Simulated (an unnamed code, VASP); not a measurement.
# Two plane-wave programs on C

File INCAR:

```
SYSTEM = C
PREC     = Accurate       ! precision mode
ENCUT    = 600            ! plane-wave cutoff, eV
EDIFF    = 1E-6           ! SCF threshold, eV
ISMEAR   = 0              ! smearing method
SIGMA    = 0.1            ! smearing width, eV
LREAL    = .FALSE.        ! projectors in reciprocal space
LASPH    = .TRUE.         ! aspherical terms in the spheres
NELM     = 60             ! most SCF steps
ALGO     = Normal         ! electronic algorithm
ISIF     = 3              ! what is computed and relaxed
LWAVE    = .FALSE.        ! write WAVECAR
LCHARG   = .FALSE.        ! write CHGCAR
GGA      = PE             ! functional
IBRION   = 2              ! ionic algorithm
NSW      = 70             ! ionic steps
EDIFFG   = -0.005         ! ionic threshold
```

File KPOINTS:

```
regular mesh
0
G
  21 21 6
  0 0 0
```

The input POSCAR:

```
C
1.0
    2.4649740423      0.0000000000      0.0000000000
   -1.2324870212      2.1347301403      0.0000000000
    0.0000000000      0.0000000000      6.7441727653
C
4
Direct
    0.0000000000      0.0000000000      0.2500000000
    0.0000000000      0.0000000000      0.7500000000
    0.3333333333      0.6666666667      0.2500000000
    0.6666666667      0.3333333333      0.7500000000
```

Input for the unnamed code:

```yaml
crystal:
  lattice:
    - [2.4649740423, 0.0, 0.0]
    - [-1.2324870212, 2.1347301403, 0.0]
    - [0.0, 0.0, 6.7441727653]
  atoms:
    - { symbol: C, position: [0.0, 0.0, 0.25] }
    - { symbol: C, position: [0.0, 0.0, 0.75] }
    - { symbol: C, position: [0.3333333333, 0.6666666667, 0.25] }
    - { symbol: C, position: [0.6666666667, 0.3333333333, 0.75] }
basis:
  ecutwfc: 420
kpoints:
  mp_grid: { grid: [21, 21, 6] }
hamiltonian:
  xc: pbe
scf:
  occupations: { method: gaussian, width: 0.1 }
output:
  forces: true
  stress: true
  eigenvalues: true
relax:
  adjacent_minimum: "off"
  f_tol: 0.005
  max_steps: 50
  cell: { stress_tol: 0.05 }
```

Alike in both runs: task relaxation of cell and atoms; functional PBE; k mesh 21 × 21 × 6; occupations gaussian, width 0.1 eV; no spin polarisation.

```csv
,VASP,unnamed code
version,VASP 6.6.1,unnamed code
potentials or method,"VASP PAW PBE potentials, release 64 (C), cutoff 600 eV","scalar-relativistic, plane waves, PAW"
valence electrons in the cell,16,16
```

|  | VASP | unnamed code | unnamed code less VASP |
| --- | --- | --- | --- |
| gap on the k mesh at the Fermi level, each at its own relaxed structure (eV) | none | none | - |
| relaxed volume (Å³/atom) | 10.43 | 11.23 | +0.807 |
| relaxed cell length with the largest relative difference (Å) | 7.912 | 8.529 | +0.6167 |

A gap of «none» marks a metal or a gap that the smearing closes. One of these differences is far larger than is usual between the two programs; its cause wasn't traced.

Noted on VASP's run: the volume moved by over 15 %.

Cost of the runs:

- unnamed code: 289 s of wall time on 1 thread of an AMD EPYC (Zen 3), started by `dft run input.yaml --threads 1 --pin off --max-ram 2560MiB --backend cpu --events-out ev --progress --plain --runs-dir out`.

Each time is that of a single run on a shared host, so it is rough. The unnamed code's time covers its whole relaxation, of 26 steps. The unnamed code was a development build. These times show the scale of the cost.
